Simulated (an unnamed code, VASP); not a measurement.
## Rh: VASP beside the unnamed code

```
Rh
1.0
     2.47931    0.00000    0.00000
    -1.23966    2.65691    0.00000
     0.00000    0.00000    8.08778
Rh
4
Cartesian
  0.0000 0.0000 0.0000
  0.0000 1.7713 2.0219
  0.0000 0.0000 4.0439
  1.2397 0.8856 6.0658
```

Change from the starting cell: strain +e along x and -e along y -0.1100, strain +e along z and -e/2 along x and y -0.0733.

Alike in both runs: task single point; functional PBEsol; k mesh 18 × 18 × 6; occupations gaussian, width 0.15 eV; no spin polarisation.

|  | VASP | unnamed code |
| --- | --- | --- |
| version | VASP 6.6.1 | unnamed code |
| potentials or method | VASP PAW PBE potentials, release 64 (Rh_pv) | scalar-relativistic, plane waves, PAW |
| plane-wave cutoff (eV) | 520 | 420 |
| valence electrons in the cell | 60 | 68 |

|  | VASP | unnamed code | unnamed code less VASP |
| --- | --- | --- | --- |
| gap on the k mesh at the Fermi level (eV) | none | none | - |
| pressure (GPa) | 18.7 | 18.8 | +0.07 |
| traceless stress, the component that is largest in VASP (GPa) | -35.45 | -35.44 | +0.017 |
| rms of the force components (eV/Å) | 0.317 | 0.317 | -0.0001 |

VASP's potentials were made for PBE, not for PBEsol, and the unnamed code warns of the same on its side. Atom by atom the forces differ by 0.000 eV/Å (rms over components). A gap of «none» marks a metal or a gap that the smearing closes. VASP's potentials hold 60 valence electrons a cell and the unnamed code's 68, so a difference there can come from the potentials and not from the codes.

Run times:

- unnamed code: 29 s of wall time on 2 threads of an Arm Neoverse V1, started by `dft run input.yaml --threads 2 --pin off --max-ram 4096MiB --backend cpu --events-out ev --progress --plain --runs-dir out`.

Each time is that of a single run on a host shared with other jobs, which can slow it. A time includes anything else that the run computed. The unnamed code was a development build.
